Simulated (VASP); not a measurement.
Here is a VASP 6.6.1 calculation.

Contents of INCAR:

```
SYSTEM = Sr
PREC = Accurate
ENCUT = 520
EDIFF = 1E-7
ISMEAR = -4
SIGMA = 0.1
LREAL = .False.
LASPH = .True.
NELM = 100
ALGO = Normal
ISIF = 2
LWAVE = .False.
LCHARG = .False.
GGA = PE
NBANDS = 11
ISYM = 0
```

KPOINTS

```
Automatic mesh
0
Gamma
  13 13 13
  0.5 0.5 0.5
```

The input POSCAR:

```
Sr
1.0
    0.0000000000      2.1340242794      2.1340242794
    2.1340242794      0.0000000000      2.1340242794
    2.1340242794      2.1340242794      0.0000000000
Sr
1
Direct
    0.0000000000      0.0000000000      0.0000000000
```

Potentials or basis: VASP PAW PBE potentials, release 64 (Sr_sv).

The run is started by

```bash
$ cat potpaw_PBE.64/Sr_sv/POTCAR > POTCAR
$ mpirun -np 1 vasp_std > vasp.out
```

Question: What does it give for the band gap on the k mesh?

Answer: Zero (bands 5 and 6 overlap by 2.61 eV).

Question: What does it give for the pressure?

Answer: 52.9 GPa.

Caveat: the cell stands under pressure; tetrahedron occupations give inexact forces and stress in metals.

Timing: the PBE single point behind this took 15 min of wall time on one MPI rank of virtual AMD Turin. The host was shared, so the time is rough.
